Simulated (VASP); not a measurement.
# SnSO in VASP: further runs, part 2 of 2

VASP 6.6.1. The steps go on from the part before.

## (3) Single point, r2SCAN (strain -2.5%)

Input file POSCAR:

```
SnSO
1.0
    3.3415880801      0.0000000000      0.0000000000
   -1.6707940400      2.8939001663      0.0000000000
    0.0000000000      0.0000000000     29.1107887816
Sn O S
1 1 1
Direct
    0.0000000000      0.0000000000      0.3159691624
    0.3333333333      0.6666666667      0.3489072355
    0.6666666667      0.3333333333      0.2626147877
```

Input file INCAR.step1:

```
PREC     = Accurate       # precision mode
ENCUT    = 520            # plane-wave cutoff, eV
ISMEAR   = 0              # smearing method
SIGMA    = 0.01           # smearing width, eV
LREAL    = F              # projectors in reciprocal space
LASPH    = T              # aspherical terms in the spheres
NELM     = 80             # most SCF steps
LDIPOL   = T            
IDIPOL   = 3            
DIPOL    = 0.5 0.5 0.309
NBANDS   = 20             # bands
GGA      = PE             # functional
ALGO     = Normal         # electronic algorithm
EDIFF    = 1E-4           # SCF threshold, eV
LWAVE    = T              # write WAVECAR
LCHARG   = F              # write CHGCAR
```

Input file INCAR.step2:

```
PREC     = Accurate       # precision mode
ENCUT    = 520            # plane-wave cutoff, eV
EDIFF    = 1E-7           # SCF threshold, eV
ISMEAR   = 0              # smearing method
SIGMA    = 0.01           # smearing width, eV
LREAL    = F              # projectors in reciprocal space
LASPH    = T              # aspherical terms in the spheres
NELM     = 80             # most SCF steps
ALGO     = Normal         # electronic algorithm
ISIF     = 2              # what is computed and relaxed
LWAVE    = F              # write WAVECAR
LCHARG   = T              # write CHGCAR
LDIPOL   = T            
IDIPOL   = 3            
DIPOL    = 0.5 0.5 0.309
METAGGA  = R2SCAN         # meta-GGA
LMIXTAU  = T            
LELF     = T              # ELF
LVHAR    = T            
LVACPOTAV= T            
NBANDS   = 20             # bands
ISTART   = 1
```

Input file KPOINTS:

```
regular mesh
0
Gamma
  12 12 1
```

Potentials or basis: VASP PAW PBE potentials, release 64 (Sn_d, O, S).

Run with:

```sh
cat potpaw_PBE.64/Sn_d/POTCAR potpaw_PBE.64/O/POTCAR potpaw_PBE.64/S/POTCAR > POTCAR
cp INCAR.step1 INCAR
mpirun -np 1 vasp_std > vasp.out
cp INCAR.step2 INCAR
mpirun -np 1 vasp_std > vasp.out
```

OUTCAR:

```text
PREC = Accurate
   ENCUT = 520
   EDIFF = 1E-7
   ISMEAR = 0
   LREAL = F
   LASPH = T
   NELM = 80
   ISIF = 2
   METAGGA = R2SCAN
   ISTART = 1

 ion  position               nearest neighbor table
   1  0.000  0.000  0.316-   2 2.15   2 2.15   2 2.15   3 2.48   3 2.48   3 2.48
   2  0.333  0.667  0.349-   1 2.15   1 2.15   1 2.15
   3  0.667  0.333  0.263-   1 2.48   1 2.48   1 2.48

  LATTYP: Found a hexagonal cell.
 ALAT       =     3.3415880801
 C/A-ratio  =     8.7116628632

  Lattice vectors:

 A1 = (   3.3415880801,   0.0000000000,   0.0000000000)
 A2 = (  -1.6707940400,   2.8939001663,   0.0000000000)
 A3 = (   0.0000000000,   0.0000000000,  29.1107887816)

Analysis of symmetry for initial positions (statically):
=====================================================================
 Subroutine PRICEL returns:
 Original cell was already a primitive cell.

 Routine SETGRP: Setting up the symmetry group for a
 hexagonal supercell.

 Subroutine GETGRP returns: Found  6 space group operations
 (whereof  6 operations were pure point group operations)
 out of a pool of 24 trial point group operations.

[... 164 lines left out ...]

 val. band max:       -4.0053132160   @ k =   0.0000   0.0000   0.0000
 cond. band min:      -2.9394126562   @ k =   0.0000   0.0000   0.0000
 fundamental gap:      1.0659005598
 Fermi energy:        -3.9458029440

 k-point     1 :       0.0000    0.0000    0.0000
  band No.  band energies     occupation
      1     -26.3574      2.00000
      2     -26.3080      2.00000
      3     -26.3080      2.00000
      4     -26.1435      2.00000
      5     -26.1435      2.00000
      6     -24.0602      2.00000
[... 426 lines left out ...]
     19       6.6960      0.00000
     20       6.9798      0.00000

------------------------ aborting loop because EDIFF is reached ----------------------------------------

 vacuum level on the upper side and lower side of the slab       (xc-potential included)        -0.029        -0.028

  FORCE on cell =-STRESS in cart. coord.  units (eV):
  Direction    XX          YY          ZZ          XY          YZ          ZX
  --------------------------------------------------------------------------------------
  -------------------------------------------------------------------------------------
  Total        2.3647586      2.3647586      0.0180247      0.0000000      0.0000000      0.0000000
  in kB       13.4588196     13.4588196      0.1025861      0.0000000      0.0000000      0.0000000
  external PRESSURE =       9.0067417 kB  Pullay stress =       0.0000000 kB

 VOLUME and BASIS-vectors are now :
 -----------------------------------------------------------------------------
  energy-cutoff  :      520.00
  volume of cell :      281.51
      direct lattice vectors                 reciprocal lattice vectors
     3.341588080  0.000000000  0.000000000     0.299258908  0.172777211  0.000000000
    -1.670794040  2.893900166  0.000000000     0.000000000  0.345554422  0.000000000
     0.000000000  0.000000000 29.110788782     0.000000000  0.000000000  0.034351525

 POSITION                                       TOTAL-FORCE (eV/Angst)
 -----------------------------------------------------------------------------------
      0.00000      0.00000      9.19811         0.000000     -0.000000     -0.100751
     -0.00000      1.92927     10.15696        -0.000000      0.000000      0.083855
      1.67079      0.96463      7.64492         0.000000     -0.000000      0.016896
 -----------------------------------------------------------------------------------
    total drift:                               -0.000002      0.000001     -0.006569

  FREE ENERGIE OF THE ION-ELECTRON SYSTEM (eV)
  ---------------------------------------------------
  free  energy   TOTEN  =       -41.2588917175 eV

  energy  without entropy=      -41.2588917175  energy(sigma->0) =      -41.25889172

 vacuum level on the upper side and lower side of the slab         2.202         2.206
```

OUTCAR.step1:

```text
PREC = Accurate
   ENCUT = 520
   ISMEAR = 0
   LREAL = F
   LASPH = T
   NELM = 80
   GGA = PE
[... 660 lines left out ...]
     -0.00000      1.92927     10.15696        -0.000000      0.000000      0.485248
      1.67079      0.96463      7.64492         0.000000     -0.000000     -0.396837
 -----------------------------------------------------------------------------------
    total drift:                               -0.000000      0.000000     -0.007093

  FREE ENERGIE OF THE ION-ELECTRON SYSTEM (eV)
  ---------------------------------------------------
  free  energy   TOTEN  =       -15.0927272488 eV

  energy  without entropy=      -15.0927272488  energy(sigma->0) =      -15.09272725

 vacuum level on the upper side and lower side of the slab         1.823         1.802
```

It took 8.6 min on 1 thread of Intel Xeon 6975P-C (Granite Rapids), shared host; peak memory 0.51 GiB.

What came out:

* Free energy: -41.2589 eV
* Largest force: 0.101 eV/Å
* Band gap on the k mesh: 1.07 eV
* Ionisation potential of the upper face: 6.21 eV

Forces in eV/Å, atoms in the order of the input:
```
Sn   0.000  0.000 -0.101
O    0.000  0.000  0.084
S    0.000  0.000  0.017
```

Levels at points of the mesh, in eV from the valence-band top:
| k point | band 9 | band 10 | band 11 | band 12 | band 13 | band 14 | band 15 | band 16 | band 17 | band 18 |
| --- | --- | --- | --- | --- | --- | --- | --- | --- | --- | --- |
| (0.00, 0.00, 0.00) | -3.38 | -3.38 | -2.41 | 0.00 | 0.00 | 1.07 | 5.59 | 6.17 | 6.21 | 6.50 |
| (0.50, 0.00, 0.00) | -5.96 | -4.47 | -3.29 | -1.76 | -0.94 | 2.10 | 5.33 | 7.24 | 7.34 | 8.69 |

Caveat: the cell differs from its parent crystal (strain -2.5%); the PAW data sets were made with another functional, which shifts forces and pressure a little; spin-orbit coupling is left out, which moves the levels of the heavy elements.

## (4) Single point, r2SCAN

This run uses another cell than the first one.

Input file POSCAR:

```
SnSO
1.0
    3.4272698257      0.0000000000      0.0000000000
   -1.7136349129      2.9681027347      0.0000000000
    0.0000000000      0.0000000000     29.1107887816
Sn O S
1 1 1
Direct
    0.0000000000      0.0000000000      0.3160355339
    0.3333333333      0.6666666667      0.3476726431
    0.6666666667      0.3333333333      0.2637830086
```

Input file INCAR.step1:

```
ALGO = Normal
DIPOL = 0.5 0.5 0.309
EDIFF = 1E-4
ENCUT = 520
GGA = PE
IDIPOL = 3
ISMEAR = 0
LASPH = True
LCHARG = False
LDIPOL = True
LREAL = False
LWAVE = True
NBANDS = 20
NELM = 100
PREC = Accurate
SIGMA = 0.01
```

Input file INCAR.step2:

```
ALGO = Normal
DIPOL = 0.5 0.5 0.309
EDIFF = 1E-6
ENCUT = 520
IDIPOL = 3
ISIF = 2
ISMEAR = 0
ISTART = 1
LASPH = True
LCHARG = False
LDIPOL = True
LMIXTAU = True
LREAL = False
LWAVE = False
METAGGA = R2SCAN
NBANDS = 20
NELM = 100
PREC = Accurate
SIGMA = 0.01
```

Input file KPOINTS:

```
k-points
0
Gamma
  12 12 1
```

Run with:

```sh
cat potpaw_PBE.64/Sn_d/POTCAR potpaw_PBE.64/O/POTCAR potpaw_PBE.64/S/POTCAR > POTCAR
cp INCAR.step1 INCAR
mpirun -np 1 vasp_std > vasp.out
cp INCAR.step2 INCAR
mpirun -np 1 vasp_std > vasp.out
```

It took 7.8 min on 1 thread of Intel Xeon 6975P-C (Granite Rapids), shared host; peak memory 0.53 GiB.

It converged, with:

| Property | Result |
| --- | --- |
| Free energy | -41.3205 eV |
| Largest force | 0.093 eV/Å |
| Band gap on the k mesh | 1.25 eV |

Forces in eV/Å, atoms in the order of the input:
```
Sn   0.000  0.000 -0.093
O    0.000  0.000  0.081
S    0.000  0.000  0.012
```

Levels at points of the mesh, in eV from the valence-band top:
| k point | band 9 | band 10 | band 11 | band 12 | band 13 | band 14 | band 15 | band 16 | band 17 | band 18 |
| --- | --- | --- | --- | --- | --- | --- | --- | --- | --- | --- |
| (0.00, 0.00, 0.00) | -2.98 | -2.98 | -1.90 | 0.00 | 0.00 | 1.25 | 5.40 | 6.45 | 6.55 | 6.80 |
| (0.50, 0.00, 0.00) | -5.36 | -4.07 | -2.69 | -1.34 | -0.75 | 2.30 | 5.52 | 7.43 | 7.82 | 8.90 |

Caveat: the PAW data sets were made with another functional, which shifts forces and pressure a little; spin-orbit coupling is left out, which moves the levels of the heavy elements.

## (5) Single point, r2SCAN (strain +0.5%)

Input file POSCAR:

```
SnSO
1.0
    3.4444061748      0.0000000000      0.0000000000
   -1.7222030874      2.9829432484      0.0000000000
    0.0000000000      0.0000000000     29.1107887816
Sn O S
1 1 1
Direct
    0.0000000000      0.0000000000      0.3160443340
    0.3333333333      0.6666666667      0.3474248280
    0.6666666667      0.3333333333      0.2640220236
```

Input file INCAR.step1:

```
SYSTEM = SnSO
PREC = Accurate ; ENCUT = 520
ISMEAR = 0 ; SIGMA = 0.01
LREAL = .False. ; LASPH = .True.
NELM = 80 ; LDIPOL = .True.
IDIPOL = 3 ; DIPOL = 0.5 0.5 0.309
NBANDS = 20 ; GGA = PE
ALGO = Normal ; EDIFF = 1E-4
LWAVE = .True. ; LCHARG = .False.
```

Input file INCAR.step2:

```
SYSTEM = SnSO
PREC = Accurate ; ENCUT = 520
EDIFF = 1E-7 ; ISMEAR = 0
SIGMA = 0.01 ; LREAL = .False.
LASPH = .True. ; NELM = 80
ALGO = Normal ; ISIF = 2
LWAVE = .False. ; LCHARG = .False.
LDIPOL = .True. ; IDIPOL = 3
DIPOL = 0.5 0.5 0.309 ; METAGGA = R2SCAN
LMIXTAU = .True. ; NBANDS = 20
ISTART = 1
```

Input file KPOINTS:

```
Automatic mesh
0
Gamma
  12 12 1
  0 0 0
```

Run with:

```sh
cat potpaw_PBE.64/Sn_d/POTCAR potpaw_PBE.64/O/POTCAR potpaw_PBE.64/S/POTCAR > POTCAR
cp INCAR.step1 INCAR
mpirun -np 1 vasp_std > vasp.out
cp INCAR.step2 INCAR
mpirun -np 1 vasp_std > vasp.out
```

Wall time 9 min (1 thread of Intel Xeon 6975P-C (Granite Rapids), shared host); peak memory 0.53 GiB.

It converged, with:

```yaml
Free_energy: -41.3196 eV
Largest_force: 0.088 eV/Å
Band_gap_on_the_k_mesh: 1.28 eV
```

Forces on the atoms (eV/Å):
```
Sn   0.000  0.000 -0.088
O    0.000  0.000  0.078
S    0.000  0.000  0.010
```

Levels at points of the mesh, in eV from the valence-band top:
```csv
k point,band 11,band 12,band 13,band 14,band 15,band 16
"(0.00, 0.00, 0.00)",-1.81,0.00,0.00,1.28,5.36,6.50
"(0.50, 0.00, 0.00)",-2.58,-1.26,-0.71,2.34,5.55,7.46
```

Caveat: the cell differs from its parent crystal (strain +0.5%); the PAW data sets were made with another functional, which shifts forces and pressure a little; spin-orbit coupling is left out, which moves the levels of the heavy elements.

## (6) The runs side by side

| cell | gap on the mesh (eV) | largest force (eV/Å) |
| --- | --- | --- |
| a = 3.290, b = 3.290, c = 29.111 Å, angles 90.0, 90.0, 120.0°, 3 atoms, atomic positions A | 0.94 | 0.11 |
| a = 3.342, b = 3.342, c = 29.111 Å, angles 90.0, 90.0, 120.0°, 3 atoms, atomic positions B | 1.07 | 0.10 |
| a = 3.427, b = 3.427, c = 29.111 Å, angles 90.0, 90.0, 120.0°, 3 atoms, atomic positions C | 1.25 | 0.09 |
| a = 3.444, b = 3.444, c = 29.111 Å, angles 90.0, 90.0, 120.0°, 3 atoms, atomic positions D | 1.28 | 0.09 |

Alike in all rows: task single point; level r2SCAN; potentials or basis VASP PAW PBE potentials, release 64 (Sn_d, O, S); no spin polarisation; k mesh 12 × 12 × 1; cutoff (eV) 520; smearing gaussian 0.01 eV.

Caveats: the PAW data sets were made with another functional, which shifts forces and pressure a little; spin-orbit coupling is left out, which moves the levels of the heavy elements.

Absolute energies hang on the potentials; compare differences alone.
